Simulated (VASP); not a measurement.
Input of a VASP 6.6.1 run:

The input INCAR:

```
  PREC = Accurate
  ENCUT = 520
  EDIFF = 1E-6
  ISMEAR = -1
  SIGMA = 0.08
  LREAL = False
  LASPH = True
  NELM = 150
  ALGO = Normal
  ISIF = 2
  LWAVE = False
  LCHARG = False
  MAGMOM = 0 0 0 0 0 0
  LORBIT = 11
  LSORBIT = True
  GGA_COMPAT = False
  LORBMOM = True
  GGA = PE
  NBANDS = 22
```

Contents of KPOINTS:

```
regular mesh
0
Gamma
  15 15 8
```

The input POSCAR:

```
As
1.0
    2.9825076193      0.0000000000      0.0000000000
   -1.4912538096      2.5829273653      0.0000000000
    0.0000000000      0.0000000000      5.0051600841
As
2
Direct
    0.3333333333      0.6666666667      0.2500000000
    0.6666666667      0.3333333333      0.7500000000
```

Potentials or basis: VASP PAW PBE potentials, release 64 (As).

Run with:

```bash
$ cat potpaw_PBE.64/As/POTCAR > POTCAR
$ mpirun -np 1 vasp_ncl > vasp.out
```

(1) Predict the pressure.

(2) Predict the net moment.

## Answers

(1) 0.1 GPa.

(2) 0.00 μB per cell.

Time and hardware: the PBE single point with spin-orbit coupling behind this (2 atoms in its input) needed 99 s (wall time) on one MPI rank of Intel Xeon Platinum 8488C (Sapphire Rapids). The host was shared, so the time is rough.
